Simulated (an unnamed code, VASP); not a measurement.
# One calculation of Co, two programs

```
Co
1.0
     2.48736    0.00000    0.00000
    -1.24368    2.15412    0.00000
     0.00000    0.00000    4.06329
Co
2
Direct
  0.33333 0.66667 0.74014
  0.66667 0.33333 0.25986
```

Alike in both runs: task single point; functional PBE; k mesh 10 × 10 × 6; occupations fermi-dirac, width 0.05 eV; collinear spin; fixed moment 2 μB.

|  | VASP | unnamed code |
| --- | --- | --- |
| version | VASP 6.6.1 | unnamed code |
| potentials or method | VASP PAW PBE potentials, release 64 (Co_sv) | unnamed-code PAW |
| plane-wave cutoff (eV) | 690 | 420 |
| valence electrons in the cell | 34 | 34 |

```tsv
	VASP	unnamed code	unnamed code less VASP
pressure (GPa)	-8.6	-6.8	+1.88
traceless stress, the component that is largest in VASP (GPa)	-2.15	-2.19	-0.035
rms of the force components (eV/Å)	0.358	0.360	+0.0014
net moment per atom (μB)	1.00	1.00	0.000
size of the moment on the site where the two differ most (μB)	1.06	1.06	0.000
```

Site moments also hang on the region over which each program counts them. Atom by atom the forces differ by 0.001 eV/Å (rms over components).

Cost of the runs:

- unnamed code: 3 s of wall time on 2 threads of an Arm Neoverse V1, started by `dft run input.yaml --threads 2 --pin off --max-ram 5632MiB --backend cpu --events-out ev --progress --plain --runs-dir out`.

Each run was timed once on a shared host, so it is rough. A time includes anything else that the run computed. The unnamed code was a development build.
